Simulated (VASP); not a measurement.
# TiB2 (AlB2 type) (P6/mmm) in VASP: further runs, part 2 of 2

VASP 6.6.1. The steps go on from the part before.

## Step 3: Single point, PBE (volume scaled by 0.72)

The input, INCAR:

```
SYSTEM = TiB2
PREC     = Accurate       ! precision mode
ENCUT    = 520            ! plane-wave cutoff, eV
EDIFF    = 1E-6           ! SCF threshold, eV
ISMEAR   = -1             ! smearing method
SIGMA    = 0.08           ! smearing width, eV
LREAL    = .FALSE.        ! projectors in reciprocal space
LASPH    = .TRUE.         ! aspherical terms in the spheres
NELM     = 100            ! most SCF steps
ALGO     = Normal         ! electronic algorithm
ISIF     = 2              ! what is computed and relaxed
LWAVE    = .FALSE.        ! write WAVECAR
LCHARG   = .TRUE.         ! write CHGCAR
GGA      = PE             ! functional
LELF     = .TRUE.         ! ELF
LVHAR    = .TRUE.       
NBANDS   = 16             ! bands
```

The input, KPOINTS:

```
Automatic mesh
0
G
  11 11 9
  0 0 0
```

The input, POSCAR:

```
TiB2
1.0
    2.7503831183      0.0000000000      0.0000000000
   -1.3751915591      2.3819016506      0.0000000000
    0.0000000000      0.0000000000      2.8214042360
Ti B
1 2
Direct
    0.0000000000      0.0000000000      0.0000000000
    0.3333333333      0.6666666667      0.5000000000
    0.6666666667      0.3333333333      0.5000000000
```

Potentials or basis: VASP PAW PBE potentials, release 64 (Ti_sv, B).

On the command line:

```
> cat potpaw_PBE.64/Ti_sv/POTCAR potpaw_PBE.64/B/POTCAR > POTCAR
> mpirun -np 1 vasp_std > vasp.out
```

OUTCAR:

```text
SYSTEM = TiB2
   PREC = Accurate
   ENCUT = 520
   EDIFF = 1E-6
   ISMEAR = -1
   LREAL = .FALSE.
   LASPH = .TRUE.
   NELM = 100
   ISIF = 2
   GGA = PE

 ion  position               nearest neighbor table
   1  0.000  0.000  0.000-   2 2.12   3 2.12   2 2.12   3 2.12   2 2.12   2 2.12   3 2.12   3 2.12
                             3 2.12   3 2.12   2 2.12   2 2.12
   2  0.333  0.667  0.500-   3 1.59   3 1.59   3 1.59   1 2.12   1 2.12   1 2.12   1 2.12   1 2.12
                             1 2.12
   3  0.667  0.333  0.500-   2 1.59   2 1.59   2 1.59   1 2.12   1 2.12   1 2.12   1 2.12   1 2.12
                             1 2.12

  LATTYP: Found a hexagonal cell.
[... 653 lines left out ...]
  --------------------------------------------------------------------------------------
  -------------------------------------------------------------------------------------
  Total       17.8769011     17.8769011     17.8323401      0.0000000      0.0000000     -0.0000000
  in kB     1549.6031371   1549.6031371   1545.7405081      0.0000000      0.0000000     -0.0000000
  external PRESSURE =    1548.3155941 kB  Pullay stress =       0.0000000 kB

 VOLUME and BASIS-vectors are now :
 -----------------------------------------------------------------------------
  energy-cutoff  :      520.00
  volume of cell :       18.48
      direct lattice vectors                 reciprocal lattice vectors
     2.750383118  0.000000000  0.000000000     0.363585710  0.209916308  0.000000000
    -1.375191559  2.381901651  0.000000000     0.000000000  0.419832616  0.000000000
     0.000000000  0.000000000  2.821404236     0.000000000  0.000000000  0.354433437

 POSITION                                       TOTAL-FORCE (eV/Angst)
 -----------------------------------------------------------------------------------
      0.00000      0.00000      0.00000         0.000000      0.000000      0.000000
     -0.00000      1.58793      1.41070         0.000000      0.000000      0.000000
      1.37519      0.79397      1.41070        -0.000000      0.000000      0.000000
 -----------------------------------------------------------------------------------
    total drift:                               -0.000000      0.000000      0.000000

  FREE ENERGIE OF THE ION-ELECTRON SYSTEM (eV)
  ---------------------------------------------------
  free  energy   TOTEN  =       -21.7582410829 eV

  energy  without entropy=      -21.7521981888  energy(sigma->0) =      -21.75521964
```

OSZICAR:

```text
N       E                     dE             d eps       ncg     rms          rms(c)
DAV:   1     0.126894558675E+03    0.12689E+03   -0.90154E+03  2560   0.138E+03
DAV:   2    -0.207613421837E+02   -0.14766E+03   -0.14176E+03  2824   0.358E+02
DAV:   3    -0.270879325772E+02   -0.63266E+01   -0.62800E+01  3496   0.732E+01
DAV:   4    -0.272297265252E+02   -0.14179E+00   -0.14174E+00  3224   0.954E+00
DAV:   5    -0.272337879913E+02   -0.40615E-02   -0.40614E-02  3464   0.130E+00    0.288E+01
DAV:   6    -0.216839656623E+02    0.55498E+01   -0.15327E+01  3816   0.563E+01    0.830E+00
DAV:   7    -0.217161652373E+02   -0.32200E-01   -0.86302E-01  2800   0.856E+00    0.606E+00
DAV:   8    -0.217572185390E+02   -0.41053E-01   -0.20192E-01  4032   0.495E+00    0.986E-01
DAV:   9    -0.217589653618E+02   -0.17468E-02   -0.75191E-03  2760   0.976E-01    0.187E-01
DAV:  10    -0.217582868125E+02    0.67855E-03   -0.15288E-03  3256   0.390E-01    0.805E-02
DAV:  11    -0.217582323758E+02    0.54437E-04   -0.25723E-04  2784   0.210E-01    0.112E-01
DAV:  12    -0.217582405921E+02   -0.82163E-05   -0.57920E-05  2968   0.861E-02    0.139E-02
DAV:  13    -0.217582410829E+02   -0.49081E-06   -0.52237E-06  3392   0.256E-02
   1 F= -.21758241E+02 E0= -.21755220E+02  d E =-.604289E-02
```

stdout:

```text
POSCAR found type information on POSCAR TiB
 POSCAR found :  2 types and       3 ions
 scaLAPACK will be used
 LDA part: xc-table for (Slater+PW92), standard interpolation
 POSCAR, INCAR and KPOINTS ok, starting setup
 FFT: planning ... GRIDC
 FFT: planning ... GRID_SOFT
 FFT: planning ... GRID
 WAVECAR not read
 entering main loop
```

Wall time 16 s (1 thread of Intel Xeon 6975P-C, shared host); peak memory 0.14 GiB.

Results:

| Property | Result |
| --- | --- |
| Free energy | -21.7582 eV |
| Pressure | 154.8 GPa |
| Band gap on the k mesh | zero (band 9 reaches 14.67 eV, above the bottom of band 10 at 13.44 eV) |

Stress tensor (GPa, compression positive):
```
154.96   0.00   0.00
  0.00 154.96   0.00
  0.00   0.00 154.57
```

Caveat: the cell differs from its parent crystal (volume scaled by 0.72).

## Step 4: Single point, PBE

This run uses another cell than the first one, of 6.85 Å³/atom, 1.111 times its volume.

The input, INCAR:

```
SYSTEM = TiB2
PREC = Accurate ; ENCUT = 520
EDIFF = 1E-7 ; ISMEAR = -1
SIGMA = 0.08 ; LREAL = .False.
LASPH = .True. ; NELM = 80
ALGO = Normal ; ISIF = 2
LWAVE = .False. ; LCHARG = .True.
GGA = PE ; LELF = .True.
LVHAR = .True. ; NBANDS = 16
```

The input, KPOINTS:

```
Automatic mesh
0
Gamma
  11 11 9
  0 0 0
```

The input, POSCAR:

```
TiB2
1.0
    2.8389379844      0.0000000000      0.0000000000
   -1.4194689922      2.4585924143      0.0000000000
    0.0000000000      0.0000000000      2.9423706559
Ti B
1 2
Direct
    0.0000000000      0.0000000000      0.0000000000
    0.3333333333      0.6666666667      0.5000000000
    0.6666666667      0.3333333333      0.5000000000
```

Potentials or basis: VASP PAW PBE potentials, release 64 (Ti_sv, B).

On the command line:

```
> cat potpaw_PBE.64/Ti_sv/POTCAR potpaw_PBE.64/B/POTCAR > POTCAR
> mpirun -np 1 vasp_std > vasp.out
```

OUTCAR:

```text
SYSTEM = TiB2
   PREC = Accurate
   ENCUT = 520
   EDIFF = 1E-7
   ISMEAR = -1
   LREAL = .False.
   LASPH = .True.
   NELM = 80
   ISIF = 2
   GGA = PE

 ion  position               nearest neighbor table
   1  0.000  0.000  0.000-   2 2.20   3 2.20   2 2.20   3 2.20   3 2.20   3 2.20   2 2.20   2 2.20
                             3 2.20   3 2.20   2 2.20   2 2.20
   2  0.333  0.667  0.500-   3 1.64   3 1.64   3 1.64   1 2.20   1 2.20   1 2.20   1 2.20   1 2.20
                             1 2.20
   3  0.667  0.333  0.500-   2 1.64   2 1.64   2 1.64   1 2.20   1 2.20   1 2.20   1 2.20   1 2.20
                             1 2.20

  LATTYP: Found a hexagonal cell.
 ALAT       =     2.8389379844
 C/A-ratio  =     1.0364335791

  Lattice vectors:

 A1 = (   2.8389379844,   0.0000000000,   0.0000000000)
 A2 = (  -1.4194689922,   2.4585924143,   0.0000000000)
 A3 = (   0.0000000000,   0.0000000000,   2.9423706559)

Analysis of symmetry for initial positions (statically):
=====================================================================
 Subroutine PRICEL returns:
 Original cell was already a primitive cell.

 Routine SETGRP: Setting up the symmetry group for a
 hexagonal supercell.

[... 164 lines left out ...]
  free energy    TOTEN  =       -23.27342967 eV

  energy without entropy =      -23.26742636  energy(sigma->0) =      -23.27042801

 E-fermi :  12.5437     XC(G=0): -13.8836

 val. band max:       12.5139918052   @ k =   0.0909  -0.0000   0.3333
 cond. band min:      12.5754112015   @ k =   0.0909  -0.0000   0.4444
 fundamental gap:      0.0614193963
 Fermi energy:        12.5437114191

 k-point     1 :       0.0000    0.0000    0.0000
  band No.  band energies     occupation
      1     -43.7654      2.00000
      2     -20.1285      2.00000
      3     -19.6850      2.00000
      4     -19.6850      2.00000
      5      -2.0180      2.00000
      6       9.2684      2.00000
[... 433 lines left out ...]
      3     -20.0611      2.00000
      4     -19.7829      2.00000
      5      -0.5805      2.00000
      6       7.0120      2.00000
[... 8 lines left out ...]
     15      22.5881      0.00000
     16      23.5754      0.00000

 [... further k-points ...]
[... 5 lines left out ...]
  --------------------------------------------------------------------------------------
  -------------------------------------------------------------------------------------
  Total       11.0568013     11.0568013     11.0223916      0.0000000     -0.0000000      0.0000000
  in kB      862.5817433    862.5817433    859.8973195      0.0000000     -0.0000000      0.0000000
  external PRESSURE =     861.6869354 kB  Pullay stress =       0.0000000 kB

 VOLUME and BASIS-vectors are now :
 -----------------------------------------------------------------------------
  energy-cutoff  :      520.00
  volume of cell :       20.54
      direct lattice vectors                 reciprocal lattice vectors
     2.838937984  0.000000000  0.000000000     0.352244398  0.203368398  0.000000000
    -1.419468992  2.458592414  0.000000000     0.000000000  0.406736795  0.000000000
     0.000000000  0.000000000  2.942370656     0.000000000  0.000000000  0.339862008

 POSITION                                       TOTAL-FORCE (eV/Angst)
 -----------------------------------------------------------------------------------
      0.00000      0.00000      0.00000         0.000000      0.000000      0.000000
     -0.00000      1.63906      1.47119        -0.000000     -0.000000      0.000000
      1.41947      0.81953      1.47119         0.000000      0.000000      0.000000
 -----------------------------------------------------------------------------------
    total drift:                               -0.000000      0.000000      0.000000

  FREE ENERGIE OF THE ION-ELECTRON SYSTEM (eV)
  ---------------------------------------------------
  free  energy   TOTEN  =       -23.2734296662 eV

  energy  without entropy=      -23.2674263632  energy(sigma->0) =      -23.27042801
```

Run time: 17 s. Hardware: 1 thread of Intel Xeon 6975P-C, shared host; peak memory 0.15 GiB.

Results:

* Free energy: -23.2734 eV
* Pressure: 86.2 GPa
* Band gap on the k mesh: zero (band 9 reaches 13.11 eV, above the bottom of band 10 at 12.23 eV)

## Step 5: Single point, PBE (volume scaled by 0.8)

The input, INCAR:

```
PREC     = Accurate       # precision mode
ENCUT    = 520            # plane-wave cutoff, eV
EDIFF    = 1E-6           # SCF threshold, eV
ISMEAR   = -1             # smearing method
SIGMA    = 0.08           # smearing width, eV
LREAL    = F              # projectors in reciprocal space
LASPH    = T              # aspherical terms in the spheres
NELM     = 100            # most SCF steps
ALGO     = Normal         # electronic algorithm
ISIF     = 2              # what is computed and relaxed
LWAVE    = F              # write WAVECAR
LCHARG   = T              # write CHGCAR
GGA      = PE             # functional
LELF     = T              # ELF
LVHAR    = T            
NBANDS   = 16             # bands
```

The input, KPOINTS:

```
Automatic mesh
0
Gamma
  11 11 9
```

POSCAR is that of step 4.

On the command line:

```
> cat potpaw_PBE.64/Ti_sv/POTCAR potpaw_PBE.64/B/POTCAR > POTCAR
> mpirun -np 1 vasp_std > vasp.out
```

Wall time 16 s (1 thread of Intel Xeon 6975P-C, shared host); peak memory 0.15 GiB.

The run converged. Its results:

* Free energy: -23.2734 eV
* Pressure: 86.2 GPa
* Band gap on the k mesh: zero (band 9 reaches 13.11 eV, above the bottom of band 10 at 12.23 eV)

Stress tensor (GPa, compression positive):
```
86.29  0.00  0.00
 0.00 86.29  0.00
 0.00  0.00 86.02
```

Levels at points of the mesh, in eV from the Fermi level:
```csv
k point,band 5,band 6,band 7,band 8,band 9,band 10,band 11,band 12,band 13,band 14
"(0.00, 0.00, 0.00)",-14.56,-3.28,-3.28,-2.60,-1.88,2.70,2.70,5.10,5.10,6.71
```

Caveat: the cell differs from its parent crystal (volume scaled by 0.8).
